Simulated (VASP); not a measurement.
Crystal: CO2.

```xyz
3
Lattice="2.6900 0.0000 0.0000 -1.3450 2.3296 0.0000 0.0000 0.0000 4.3040" Properties=species:S:1:pos:R:3 pbc="T T T"
C     0.0000    0.0000    0.0000
O     0.0000    1.5531    1.0760
O     1.3450    0.7765    3.2280
```

- Program: VASP 6.6.1
- Task: relaxation of cell and atoms
- Functional: PBEsol
- Potentials or basis: VASP PAW PBE potentials, release 64 (C, O)
- Cutoff: 600 eV
- k mesh: 9 × 9 × 5
- Occupations: gaussian, width 0.02 eV
- Spin: no spin polarisation

At the start: pressure -52.6 GPa; volume 8.99 Å³/atom.

Question: Where does the relaxation end?

Answer: Over 35 steps the energy falls by 929.7 meV/atom and the volume is 7.71 Å³/atom (-14.3 %); space group P-3m1 (No. 164, to 0.1 Å) before and after.

The path:
```tsv
step	energy change (eV)	largest force (eV/Å)	pressure (GPa)	volume (Å³)
1	0.0000	4.5903	-52.63	26.97
2	-1.5320	6.7741	78.57	17.01
3	-2.4940	0.0867	-8.59	19.93
4	-2.5006	0.3883	-5.07	19.74
5	-2.5011	0.5987	-2.59	19.61
6	-2.6041	0.7175	17.40	18.59
7	-2.6369	0.2630	10.05	18.92
8	-2.6861	0.8755	-0.16	19.78
9	-2.6907	1.1297	-3.94	20.15
10	-2.7206	0.7701	-3.41	20.43
11	-2.7541	0.0192	-1.70	21.00
12	-2.7573	0.3122	-0.74	21.26
13	-2.7720	0.1773	0.17	21.48
14	-2.7823	0.0569	2.11	21.86
15	-2.7823	0.0728	2.24	21.89
16	-2.7851	0.1322	0.76	22.19
17	-2.7866	0.2142	-1.30	22.64
18	-2.7881	0.0157	-0.62	22.85
19	-2.7881	0.0231	-0.60	22.85
20	-2.7886	0.0349	0.11	22.85
21	-2.7886	0.0422	0.56	22.86
22	-2.7887	0.0427	0.18	22.91
23	-2.7888	0.0233	0.28	22.89
24	-2.7888	0.0244	0.01	22.93
25	-2.7888	0.0257	-0.21	22.96
26	-2.7889	0.0034	-0.10	22.97
27	-2.7889	0.0114	-0.07	22.98
28	-2.7889	0.0093	0.07	22.98
29	-2.7889	0.0041	0.44	23.00
30	-2.7889	0.0062	0.30	22.99
31	-2.7889	0.0204	0.11	23.03
32	-2.7889	0.0294	0.04	23.04
33	-2.7890	0.0232	-0.04	23.07
34	-2.7890	0.0110	-0.20	23.12
35	-2.7890	0.0088	-0.02	23.13
```

Final structure:
```yaml
crystal:
  lattice:
    - [2.34928, 0.00000, 0.00000]
    - [-1.17464, 2.03454, 0.00000]
    - [0.00000, 0.00000, 4.83882]
  atoms:
    - { symbol: C, position: [0.00000, 0.00000, 0.00000] }
    - { symbol: O, position: [0.33333, 0.66667, 0.18066] }
    - { symbol: O, position: [0.66667, 0.33333, 0.81934] }
```

Caveat: the PAW data sets were made with another functional, which shifts forces and pressure a little.

The PBEsol cell relaxation behind this (3 atoms in its input) needed 3.5 min on one MPI rank of Intel Xeon 8481C. Launch command: `mpirun -np 1 vasp_std > vasp.out`. The host was shared with other jobs, which can slow a run.
